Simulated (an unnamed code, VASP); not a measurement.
# One calculation of Mo, two programs

```
Mo
1.0
    -1.55577    1.55577    1.55577
     1.55577   -1.55577    1.55577
     1.55577    1.55577   -1.55577
Mo
1
Direct
  0.00000 0.00000 0.00000
```

Alike in both runs: functional LDA; k mesh 16 × 16 × 16; occupations fermi-dirac, width 0.15 eV; no spin polarisation.

The unnamed code relaxed the structure, and its values are those at the end. VASP's run is a single point on that final structure, the one shown.

|  | VASP | unnamed code |
| --- | --- | --- |
| version | VASP 6.6.1 | unnamed code |
| potentials or method | VASP PAW LDA potentials, release 64 (Mo_sv), cutoff 520 eV | scalar-relativistic, plane waves, PAW |
| valence electrons in the cell | 14 | 14 |

The unnamed code gave:

| Quantity | Value |
| --- | --- |
| gap on the k mesh at the Fermi level (eV) | none |
| pressure (GPa) | 0.0 |

Q: Which values does VASP return?

A: gap on the k mesh at the Fermi level (eV): none; pressure (GPa): 1.1.

LDA's correlation is that of Perdew and Zunger in VASP and of Perdew and Wang (1992) in the unnamed code. A gap of «none» marks a metal or a gap that the smearing closes.

Time and hardware:

|  | unnamed code | VASP |
| --- | --- | --- |
| wall time | 5.2 s | not given |
| run on | 3 threads | 1 core |
| processor | Intel Xeon at 2.6 GHz (Ice Lake) | Intel Xeon 8259CL |
| launch command | `dft run input.yaml --threads 3 --pin off --max-ram 6144MiB --backend cpu --events-out ev --progress --plain --runs-dir out` | `mpirun -np 1 vasp_std > vasp.out` |

Each run was timed once on a shared host, so it is rough. The unnamed code's time covers its whole relaxation, of 4 steps. The unnamed code was a development build. These times show the scale of the cost.
